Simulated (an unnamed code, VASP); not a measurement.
**One calculation of Te, two programs**

INCAR

```
SYSTEM = Te
PREC = Accurate
ENCUT = 600
EDIFF = 1E-7
ISMEAR = -1
SIGMA = 0.1
LREAL = .False.
LASPH = .True.
NELM = 80
ALGO = Normal
ISIF = 3
LWAVE = .False.
LCHARG = .False.
GGA = RE
IBRION = 2
NSW = 80
EDIFFG = -0.01
```

Contents of KPOINTS:

```
Automatic mesh
0
Gamma
  8 8 8
  0 0 0
```

File POSCAR:

```
Te
1.0
    0.0000000000      3.3891640866      3.3891640866
    3.3891640866      0.0000000000      3.3891640866
    3.3891640866      3.3891640866      0.0000000000
Te
2
Direct
    0.1250000000      0.1250000000      0.1250000000
    0.8750000000      0.8750000000      0.8750000000
```

Input for the unnamed code:

```yaml
crystal:
  lattice:
    - [0.0, 3.3891640866, 3.3891640866]
    - [3.3891640866, 0.0, 3.3891640866]
    - [3.3891640866, 3.3891640866, 0.0]
  atoms:
    - { symbol: Te, position: [0.125, 0.125, 0.125] }
    - { symbol: Te, position: [0.875, 0.875, 0.875] }
hamiltonian:
  xc: revpbe
  pseudopotentials:
    kind: paw
    paw:
      Te: "pseudopotentials/Te.paw"
basis:
  ecutwfc: 420
  fft_grid_basis: typed
kpoints:
  mp_grid: { grid: [8, 8, 8], shift: [0, 0, 0] }
magnetization:
  spin_polarized: false
scf:
  occupations: { method: fermi_dirac, width: 0.1 }
relax:
  max_steps: 60
  f_tol: 0.01
  cell: {}
```

Alike in both runs: task relaxation of cell and atoms; functional revPBE; k mesh 8 × 8 × 8; occupations fermi-dirac, width 0.1 eV; no spin polarisation.

|  | VASP | unnamed code |
| --- | --- | --- |
| version | VASP 6.6.1 | unnamed code |
| potentials or method | VASP PAW PBE potentials, release 64 (Te), cutoff 600 eV | plane waves (420 eV) with PAW, scalar-relativistic |
| valence electrons in the cell | 12 | 32 |

VASP gave:

* relaxed volume (Å³/atom): 47.71
* relaxed cell length with the largest relative difference (Å): 5.129

Task: Estimate the unnamed code's values.

Result: Relaxed volume (Å³/atom): 47.72; relaxed cell length with the largest relative difference (Å): 5.130.

VASP's potentials were made for PBE, not for revPBE. VASP's potentials hold 12 valence electrons a cell and the unnamed code's 32, so a difference there can come from the potentials and not from the codes.

Neither program's run includes spin-orbit coupling. Noted on VASP's run: the volume moved by over 15 %.
